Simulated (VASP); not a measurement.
# Ir4Pt3 (I4/mmm) in VASP: single point with PBE

Aim: the single point of Ir4Pt3 with PBE.

Program: VASP 6.6.1. These are calculated values, not measurements. Logs are shortened: lines on timing, memory, paths and dates and some standing lists are left out, and cuts for length are marked.

## (1) The cell of the first run

It takes space group I4/mmm (No. 139, tetragonal). The conventional cell has a = 7.168 Å, b = 7.168 Å, c = 5.014 Å, α = 90.00°, β = 90.00°, γ = 90.00°. Ir (site symmetry 2/m) has 2 Ir at 2.51 Å and 4 Pt at 2.53 to 2.83 Å within 3.3 Å. Within 3.3 Å of Pt (site symmetry -4m2) lie 2 Pt at 2.51 Å and 4 Ir at 2.53 Å. Pt (site symmetry 4/mmm) has 8 Ir at 2.83 Å and 8 Pt at 3.80 Å within 3.8 Å.

The cell was generated, and may not be a known phase.

## (2) Single point, PBE

INCAR

```
PREC     = Accurate       # precision mode
ENCUT    = 500            # plane-wave cutoff, eV
EDIFF    = 1E-6           # SCF threshold, eV
ISMEAR   = 0              # smearing method
SIGMA    = 0.2            # smearing width, eV
LREAL    = F              # projectors in reciprocal space
LASPH    = T              # aspherical terms in the spheres
NELM     = 120            # most SCF steps
ALGO     = Normal         # electronic algorithm
ISIF     = 2              # what is computed and relaxed
LWAVE    = F              # write WAVECAR
LCHARG   = F              # write CHGCAR
GGA      = PE             # functional
NBANDS   = 42             # bands
GGA_COMPAT= F
```

KPOINTS

```
Automatic mesh
0
Gamma
  4 4 4
```

POSCAR

```
Ir4Pt3
1.0
   -3.5842190894      3.5842190894      2.5069273991
    3.5842190894     -3.5842190894      2.5069273991
    3.5842190894      3.5842190894     -2.5069273991
Ir Pt
4 3
Direct
    0.5000000000      0.5000000000      0.5000000000
    0.0000000000      0.0000000000      0.5000000000
    0.5000000000      0.0000000000      0.0000000000
    0.0000000000      0.5000000000      0.0000000000
    0.7500000000      0.2500000000      0.5000000000
    0.2500000000      0.7500000000      0.5000000000
    0.5000000000      0.5000000000      0.0000000000
```

Potentials or basis: VASP PAW PBE potentials, release 64 (Ir, Pt).

On the command line:

```console
$ cat potpaw_PBE.64/Ir/POTCAR potpaw_PBE.64/Pt/POTCAR > POTCAR
$ mpirun -np 1 vasp_std > vasp.out
```

OUTCAR:

```text
PREC = Accurate
   ENCUT = 500
   EDIFF = 1E-6
   ISMEAR = 0
   LREAL = F
   LASPH = T
   NELM = 120
   ISIF = 2
   GGA = PE

 ion  position               nearest neighbor table
   1  0.500  0.500  0.500-   2 2.51   2 2.51   6 2.53   5 2.53   7 2.83   7 2.83
   2  0.000  0.000  0.500-   1 2.51   1 2.51   6 2.53   5 2.53   7 2.83   7 2.83
   3  0.500  0.000  0.000-   4 2.51   4 2.51   6 2.53   5 2.53   7 2.83   7 2.83
   4  0.000  0.500  0.000-   3 2.51   3 2.51   5 2.53   6 2.53   7 2.83   7 2.83
   5  0.750  0.250  0.500-   6 2.51   6 2.51   4 2.53   1 2.53   3 2.53   2 2.53
   6  0.250  0.750  0.500-   5 2.51   5 2.51   3 2.53   1 2.53   4 2.53   2 2.53
   7  0.500  0.500  0.000-   1 2.83   2 2.83   3 2.83   4 2.83   1 2.83   3 2.83   4 2.83   2 2.83

  LATTYP: Found a body centered tetragonal cell.
 ALAT       =     7.1684381788
 C/A-ratio  =     0.6994347546

  Lattice vectors:

 A1 = (  -3.5842190894,   3.5842190894,   2.5069273991)
 A2 = (   3.5842190894,  -3.5842190894,   2.5069273991)
 A3 = (   3.5842190894,   3.5842190894,  -2.5069273991)

Analysis of symmetry for initial positions (statically):
=====================================================================
 Subroutine PRICEL returns:
 Original cell was already a primitive cell.

 Routine SETGRP: Setting up the symmetry group for a
 body centered tetragonal supercell.

 Subroutine GETGRP returns: Found 16 space group operations
 (whereof 16 operations were pure point group operations)
 out of a pool of 16 trial point group operations.

The static configuration has the point symmetry D_4h.

Analysis of symmetry for dynamics (positions and initial velocities):
=====================================================================
 Subroutine PRICEL returns:
 Original cell was already a primitive cell.

 Routine SETGRP: Setting up the symmetry group for a
 body centered tetragonal supercell.

 Subroutine GETGRP returns: Found 16 space group operations
 (whereof 16 operations were pure point group operations)
 out of a pool of 16 trial point group operations.

The dynamic configuration has the point symmetry D_4h.

 Subroutine INISYM returns: Found 16 space group operations
 (whereof 16 operations are pure point group operations),
 and found     1 'primitive' translations

----------------------------------------------------------------------------------------

[... 93 lines left out ...]
   NSW    =      0    number of steps for IOM
   IBRION =     -1    ionic relax: 0-MD 1-quasi-New 2-CG
   NFREE  =      0    steps in history (QN), initial steepest desc. (CG)
   ISIF   =      2    stress and relaxation
   ISYM   =      2    0-nonsym 1-usesym 2-fastsym
   POTIM  = 0.5000    time-step for ionic-motion
   TEBEG  =    0.0;   TEEND  =   0.0 temperature during run
   PSTRESS=    0.0 pullay stress
   NELECT =      66.0000    total number of electrons
   NUPDOWN=      -1.0000    fix difference up-down
   EMIN   =  10.00;   EMAX   =-10.00  energy-range for DOS
   EFERMI =   0.00;   METHOD = LEGACY
   ISMEAR =     0;   SIGMA  =   0.20  broadening in eV -4-tet -1-fermi 0-gaus
   EFERMI_NEDOS =   21; number of points for ismear=-14 and -15
   IALGO  =     38    algorithm
   IMIX   =      4    mixing-type and parameters
     AMIX     =   0.40;   BMIX     =  1.00
     AMIX_MAG =   1.60;   BMIX_MAG =  1.00
  volume/ion in A,a.u.               =      18.40       124.19
  Fermi-wavevector in a.u.,A,eV,Ry     =   1.309963  2.475472 23.347657  1.716004
  Thomas-Fermi vector in A             =   2.440526
   LORBIT       =      0    0 simple, 1 ext, 2 COOP (PROOUT), +10 PAW based schemes
   GGA     = PE    functional components
   LHFCALC =     F    Hartree Fock is set to
   AEXX    =    0.0000 exact exchange contribution
   IVDW    =     0    specifies the selected vdW correction
   LEPSILON=     F    determine dielectric tensor
   LRPA    =     F    only Hartree local field effects (RPA)
 non-spin polarized calculation
 Gauss-broadening in eV      SIGMA  =   0.20
  energy-cutoff  :      500.00
  volume of cell :      128.82
 maximum number of plane-waves:      3285
 NGX is ok and might be reduce to    42

 number of electron      66.0000004 magnetization

 Free energy of the ion-electron system (eV)
  ---------------------------------------------------
  ext. energy  EPLUGINS =         0.00000000
  ---------------------------------------------------
  free energy    TOTEN  =       -46.90639753 eV

  energy without entropy =      -46.68401745  energy(sigma->0) =      -46.79520749

 E-fermi :   7.1339     XC(G=0): -12.1452

 val. band max:        7.1117069246   @ k =  -0.2500   0.2500   0.0000
 cond. band min:       7.1395321487   @ k =   0.2500   0.0000   0.0000
 fundamental gap:      0.0278252241
 Fermi energy:         7.1339056946

 k-point     1 :       0.0000    0.0000    0.0000
  band No.  band energies     occupation
      1      -1.7753      2.00000
      2       0.4334      2.00000
      3       0.6502      2.00000
      4       0.9442      2.00000
      5       1.0869      2.00000
      6       1.0890      2.00000
[... 574 lines left out ...]
     41      12.8661      0.00000
     42      13.1237      0.00000

------------------------ aborting loop because EDIFF is reached ----------------------------------------

  FORCE on cell =-STRESS in cart. coord.  units (eV):
  Direction    XX          YY          ZZ          XY          YZ          ZX
  --------------------------------------------------------------------------------------
  -------------------------------------------------------------------------------------
  Total        0.0705181      0.0705181      0.2353941      0.0000000      0.0000000      0.0000000
  in kB        0.8770414      0.8770414      2.9276237      0.0000000      0.0000000      0.0000000
  external PRESSURE =       1.5605688 kB  Pullay stress =       0.0000000 kB

 VOLUME and BASIS-vectors are now :
 -----------------------------------------------------------------------------
  energy-cutoff  :      500.00
  volume of cell :      128.82
      direct lattice vectors                 reciprocal lattice vectors
    -3.584219089  3.584219089  2.506927399     0.000000000  0.139500401  0.199447339
     3.584219089 -3.584219089  2.506927399     0.139500401  0.000000000  0.199447339
     3.584219089  3.584219089 -2.506927399     0.139500401  0.139500401  0.000000000

 POSITION                                       TOTAL-FORCE (eV/Angst)
 -----------------------------------------------------------------------------------
      1.79211      1.79211      1.25346         0.000000     -0.000000      0.000000
      1.79211      1.79211     -1.25346         0.000000     -0.000000      0.000000
     -1.79211      1.79211      1.25346         0.000000     -0.000000      0.000000
      1.79211     -1.79211      1.25346         0.000000     -0.000000      0.000000
     -0.00000      3.58422      1.25346         0.000000      0.000000     -0.000000
      3.58422     -0.00000      1.25346        -0.000000      0.000000     -0.000000
      0.00000      0.00000      2.50693         0.000000     -0.000000      0.000000
 -----------------------------------------------------------------------------------
    total drift:                               -0.000000     -0.000000      0.000000

  FREE ENERGIE OF THE ION-ELECTRON SYSTEM (eV)
  ---------------------------------------------------
  free  energy   TOTEN  =       -46.9063975325 eV

  energy  without entropy=      -46.6840174453  energy(sigma->0) =      -46.79520749
```

OSZICAR:

```text
N       E                     dE             d eps       ncg     rms          rms(c)
DAV:   1     0.595460924908E+03    0.59546E+03   -0.29443E+04  1092   0.147E+03
DAV:   2    -0.624508092183E+01   -0.60171E+03   -0.56800E+03  1114   0.408E+02
DAV:   3    -0.478962521956E+02   -0.41651E+02   -0.36665E+02  1404   0.105E+02
DAV:   4    -0.498338464960E+02   -0.19376E+01   -0.18334E+01  1254   0.230E+01
DAV:   5    -0.498933888683E+02   -0.59542E-01   -0.59247E-01  1316   0.377E+00    0.274E+01
DAV:   6    -0.471951944117E+02    0.26982E+01   -0.68419E+00  1286   0.167E+01    0.135E+01
DAV:   7    -0.470907955931E+02    0.10440E+00   -0.19696E+00  1308   0.928E+00    0.583E+00
DAV:   8    -0.469330927513E+02    0.15770E+00   -0.78831E-01  1432   0.740E+00    0.379E+00
DAV:   9    -0.469209548690E+02    0.12138E-01   -0.14524E-01  1234   0.268E+00    0.125E+00
DAV:  10    -0.469068368360E+02    0.14118E-01   -0.36817E-02  1558   0.208E+00    0.447E-01
DAV:  11    -0.469063682228E+02    0.46861E-03   -0.31141E-03  1212   0.415E-01    0.717E-02
DAV:  12    -0.469063940352E+02   -0.25812E-04   -0.21170E-04  1488   0.101E-01    0.609E-02
DAV:  13    -0.469063968230E+02   -0.27878E-05   -0.40820E-05  1584   0.654E-02    0.895E-03
DAV:  14    -0.469063975325E+02   -0.70952E-06   -0.32254E-06   896   0.133E-02
   1 F= -.46906398E+02 E0= -.46795207E+02  d E =-.222380E+00
```

Run time: 81 s. Hardware: 1 thread of Intel Xeon 8481C, shared host; peak memory 0.29 GiB.

What came out:

```yaml
Free_energy: -46.9064 eV
Pressure: 0.2 GPa
Band_gap_on_the_k_mesh: zero (bands 33 and 34 overlap by 1.24 eV)
```

Stress tensor (GPa, compression positive):
```
0.09 0.00 0.00
0.00 0.09 0.00
0.00 0.00 0.29
```

Levels at points of the mesh, in eV from the Fermi level:
```csv
k point,band 30,band 31,band 32,band 33,band 34,band 35
"(0.00, 0.00, 0.00)",-0.40,0.35,0.44,0.44,1.12,1.12
"(0.50, 0.00, 0.00)",-1.02,-1.00,-0.86,-0.82,-0.69,-0.69
"(0.50, 0.50, 0.00)",-0.48,0.14,0.21,0.35,0.46,1.13
"(0.50, 0.50, 0.50)",-0.88,-0.45,-0.15,0.05,0.31,0.32
```

Caveat: the k points lie up to 0.38 Å⁻¹ apart, too coarse for converged energies and pressures of a metal; spin-orbit coupling is left out, which moves the levels of the heavy elements.

The gap in the log of VASP goes by the Fermi energy; the results here count the filled bands.